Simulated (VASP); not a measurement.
Crystal: AlNi.

```
CELL_PARAMETERS angstrom
2.86000 0.00000 0.00000
0.00000 2.86000 0.00000
0.00000 0.00000 2.86000
ATOMIC_POSITIONS crystal
Ni 0.00000 0.00000 0.00000
Al 0.50000 0.50000 0.50000
```

* Program: VASP 6.6.1
* Task: relaxation of cell and atoms
* Functional: LDA
* Potentials or basis: VASP PAW LDA potentials, release 64 (Ni, Al)
* Cutoff: 600 eV
* k mesh: 14 × 14 × 14
* Occupations: gaussian, width 0.1 eV
* Spin: no spin polarisation

At the start: pressure -4.8 GPa; volume 11.70 Å³/atom.

Question: Where does the relaxation end?

Answer: Over 6 steps the energy falls by 4.8 meV/atom and the volume is 11.38 Å³/atom (-2.7 %); space group Pm-3m (No. 221, to 0.1 Å) before and after.

The path:
```tsv
step	energy change (eV)	largest force (eV/Å)	pressure (GPa)	volume (Å³)
1	0.0000	0.0000	-4.80	23.39
2	-0.0021	0.0000	4.62	22.23
3	-0.0096	0.0000	-0.04	22.77
4	-0.0096	0.0000	0.07	22.75
5	-0.0096	0.0000	-0.04	22.77
6	-0.0096	0.0000	0.00	22.76
```

Final structure:
```yaml
crystal:
  lattice:
    - [2.83407, 0.00000, 0.00000]
    - [0.00000, 2.83407, 0.00000]
    - [0.00000, 0.00000, 2.83407]
  atoms:
    - { symbol: Ni, position: [0.00000, 0.00000, 0.00000] }
    - { symbol: Al, position: [0.50000, 0.50000, 0.50000] }
```

The LDA cell relaxation behind this (2 atoms in its input) took 54 s (wall time) on one MPI rank of Intel Xeon 8481C. Launch command: `mpirun -np 1 vasp_std > vasp.out`. The host was shared with other jobs.
